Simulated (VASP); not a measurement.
Write the native input for VASP 6.6.1 that does the following.

```yaml
Task: single point
Functional: PBE
Potentials_or_basis: VASP PAW PBE potentials, release 64 (Sn_d, Ir)
Cutoff: 500 eV
k_mesh: 4 × 4 × 4
Occupations: gaussian, width 0.1 eV
Spin: collinear spin
Starting_moments: "[0.0, 1.0, 1.0, 1.0] μB"
Dipole_correction: no
Further_INCAR_settings: ALGO = Normal; EDIFF = 1e-06; NBANDS = 32
```

The structure of SnIr3 lies in POSCAR:

```
SnIr3
1.0
   -2.6482749736      2.6482749736      2.6482749736
    2.6482749736     -2.6482749736      2.6482749736
    2.6482749736      2.6482749736     -2.6482749736
Sn Ir
1 3
Direct
    0.0000000000      0.0000000000      0.0000000000
    0.0000000000      0.5000000000      0.5000000000
    0.5000000000      0.0000000000      0.5000000000
    0.5000000000      0.5000000000      0.0000000000
```

The cell was generated, and may not be a known phase.

The input as run:

INCAR

```
PREC = Accurate
ENCUT = 500
EDIFF = 1E-6
ISMEAR = 0
SIGMA = 0.1
LREAL = F
LASPH = T
NELM = 200
ALGO = Normal
ISIF = 2
LWAVE = F
LCHARG = F
ISPIN = 2
MAGMOM = 0 1 1 1
LORBIT = 11
LMAXMIX = 4
GGA = PE
NBANDS = 32
GGA_COMPAT = F
```

KPOINTS

```
Automatic mesh
0
Gamma
  4 4 4
```

Potentials or basis: VASP PAW PBE potentials, release 64 (Sn_d, Ir).

Command:

```bash
$ cat potpaw_PBE.64/Sn_d/POTCAR potpaw_PBE.64/Ir/POTCAR > POTCAR
$ mpirun -np 1 vasp_std > vasp.out
```

Results of the run:

| Property | Result |
| --- | --- |
| Pressure | -0.4 GPa |
| Net moment | 0.01 μB per cell |
| Valence electrons inside the program's atomic spheres | Sn 12.41; Ir 8.19 |

Caveat: the k points lie up to 0.42 Å⁻¹ apart.

Wall time 28 s on 1 thread of Intel Xeon 8481C (shared host), peak memory 0.25 GiB.
